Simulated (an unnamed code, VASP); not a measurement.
**Zr in VASP and in the unnamed code**

```
Zr
1.0
     3.23200    0.00000    0.00000
    -1.61600    2.79899    0.00000
     0.00000    0.00000    5.14700
Zr
2
Cartesian
  0.0000 1.8660 1.3167
  1.6160 0.9330 3.8603
```

Alike in both runs: task electric field gradients; functional PBE; k mesh 13 × 13 × 7; occupations fermi-dirac, width 0.03 eV; no spin polarisation.

|  | VASP | unnamed code |
| --- | --- | --- |
| version | VASP 6.6.1 | unnamed code |
| potentials or method | VASP PAW PBE potentials, release 64 (Zr_sv), cutoff 520 eV | all-electron PAW with datasets made for the crystal, scalar-relativistic |

|  | VASP | unnamed code | unnamed code less VASP |
| --- | --- | --- | --- |
| pressure (GPa) | 0.5 | 0.5 | +0.01 |
| traceless stress, the component that is largest in VASP (GPa) | 0.59 | 0.59 | +0.001 |
| rms of the force components (eV/Å) | 0.058 | 0.058 | +0.0001 |
| size of Vzz on the site where it differs most (V/Å²) | 39.9 | 40.7 | +0.89 |

Atom by atom the forces differ by 0.000 eV/Å (rms over components). The unnamed code ran all-electron here, and VASP with PAW potentials.
